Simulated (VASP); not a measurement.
Here is a VASP 6.6.1 calculation.

INCAR

```
PREC     = Accurate       # precision mode
ENCUT    = 500            # plane-wave cutoff, eV
EDIFF    = 1E-6           # SCF threshold, eV
ISMEAR   = 0              # smearing method
SIGMA    = 0.1            # smearing width, eV
LREAL    = F              # projectors in reciprocal space
LASPH    = T              # aspherical terms in the spheres
NELM     = 120            # most SCF steps
ALGO     = Normal         # electronic algorithm
ISIF     = 2              # what is computed and relaxed
LWAVE    = F              # write WAVECAR
LCHARG   = F              # write CHGCAR
GGA      = PE             # functional
NBANDS   = 30             # bands
GGA_COMPAT= F
```

File KPOINTS:

```
Automatic mesh
0
Gamma
  4 4 4
```

File POSCAR:

```
RbAlCd2B2
1.0
    4.3984951200      0.0000000000      0.0000000000
    0.0000000000      4.3984951200      0.0000000000
    0.0000000000      0.0000000000      5.6599609500
Rb Al Cd B
1 1 2 2
Direct
    0.0000000000      0.0000000000      0.5000000000
    0.0000000000      0.0000000000      0.0000000000
    0.5000000000      0.0000000000      0.0000000000
    0.0000000000      0.5000000000      0.0000000000
    0.5000000000      0.5000000000      0.7223759900
    0.5000000000      0.5000000000      0.2776240100
```

Potentials or basis: VASP PAW PBE potentials, release 64 (Rb_sv, Al, Cd, B).

Command:

```console
$ cat potpaw_PBE.64/Rb_sv/POTCAR potpaw_PBE.64/Al/POTCAR potpaw_PBE.64/Cd/POTCAR potpaw_PBE.64/B/POTCAR > POTCAR
$ mpirun -np 1 vasp_std > vasp.out
```

Q: What does it give for the largest force?

A: 0.806 eV/Å.

Q: Predict the band gap on the k mesh.

A: Zero (bands 21 and 22 overlap by 1.68 eV).

Q: What does it give for the pressure?

A: 22.5 GPa.

Forces on the atoms (eV/Å):
```
Rb   0.000  0.000  0.000
Al   0.000  0.000  0.000
Cd   0.000  0.000  0.000
Cd   0.000  0.000  0.000
B    0.000  0.000 -0.806
B    0.000  0.000  0.806
```

Caveat: the stress differs along the axes, from 6 to 31 GPa.

The PBE single point behind this (6 atoms in its input) took 69 s of wall time on one MPI rank of Intel Xeon 8481C. The host was shared with other jobs.
